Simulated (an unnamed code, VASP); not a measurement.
# Zn in VASP and in the unnamed code

```
Zn
1.0
     2.48850    0.00000    0.00000
     0.00000    2.48850    0.00000
     0.00000    0.00000    2.48850
Zn
1
Direct
  0.00000 0.00000 0.00000
```

Alike in both runs: task single point; functional LDA; k mesh 14 × 14 × 14; occupations fermi-dirac, width 0.1 eV; no spin polarisation.

```csv
,VASP,unnamed code
version,VASP 6.6.1,unnamed code
potentials or method,"VASP PAW LDA potentials, release 64 (Zn), cutoff 520 eV","plane waves (420 eV) with PAW, scalar-relativistic"
valence electrons in the cell,12,12
```

|  | VASP | unnamed code | unnamed code less VASP |
| --- | --- | --- | --- |
| pressure (GPa) | 4.1 | 3.4 | -0.66 |

LDA's correlation is that of Perdew and Zunger in VASP and of Perdew and Wang (1992) in the unnamed code.

Run times:

- unnamed code: 0.81 s of wall time on 2 threads of an Intel Xeon Platinum 8375C (Ice Lake).

Each time is that of a single run on a shared host, so it is rough. A time includes anything else that the run computed. The unnamed code was a development build.
